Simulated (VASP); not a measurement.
The system is SrTiO3.

```xyz
5
Lattice="3.9127 0.0000 0.0000 0.0000 3.9127 0.0000 0.0000 0.0000 3.9127" Properties=species:S:1:pos:R:3 pbc="T T T"
Sr    0.0000    0.0000    0.0000
Ti    1.9564    1.9564    1.9564
O     1.9564    0.0000    1.9564
O     1.9564    1.9564    0.0000
O     0.0000    1.9564    1.9564
```

- Program: VASP 6.6.1
- Task: relaxation of cell and atoms
- Functional: PBE
- Potentials or basis: VASP PAW PBE potentials, release 64 (Sr_sv, Ti_sv, O)
- Cutoff: 600 eV
- k mesh: 6 × 6 × 6
- Occupations: gaussian, width 0.02 eV
- Spin: no spin polarisation
- Hubbard terms: Ti d U = 4.0 eV

At the start: pressure 7.5 GPa; volume 11.98 Å³/atom.

Problem. How do energy, volume and symmetry change on relaxing?

Solution. Over 3 steps the energy falls by 11.3 meV/atom and the volume is 12.49 Å³/atom (+4.2 %); space group Pm-3m (No. 221, to 0.1 Å) before and after.

Step by step:
| step | energy change (eV) | largest force (eV/Å) | pressure (GPa) | volume (Å³) |
| --- | --- | --- | --- | --- |
| 1 | 0.0000 | 0.0000 | 7.46 | 59.90 |
| 2 | -0.0109 | 0.0000 | -5.82 | 64.87 |
| 3 | -0.0567 | 0.0000 | -0.03 | 62.44 |

Final structure:
```yaml
crystal:
  lattice:
    - [3.96726, 0.00000, 0.00000]
    - [0.00000, 3.96726, 0.00000]
    - [0.00000, 0.00000, 3.96726]
  atoms:
    - { symbol: Sr, position: [0.00000, 0.00000, 0.00000] }
    - { symbol: Ti, position: [0.50000, 0.50000, 0.50000] }
    - { symbol: O, position: [0.50000, 0.00000, 0.50000] }
    - { symbol: O, position: [0.50000, 0.50000, 0.00000] }
    - { symbol: O, position: [0.00000, 0.50000, 0.50000] }
```

Cost: the PBE+U cell relaxation behind this (5 atoms in its input) took 2.4 min on one MPI rank of Intel Xeon 8259CL. Launch command: `mpirun -np 1 vasp_std > vasp.out`. The host was shared with other jobs.
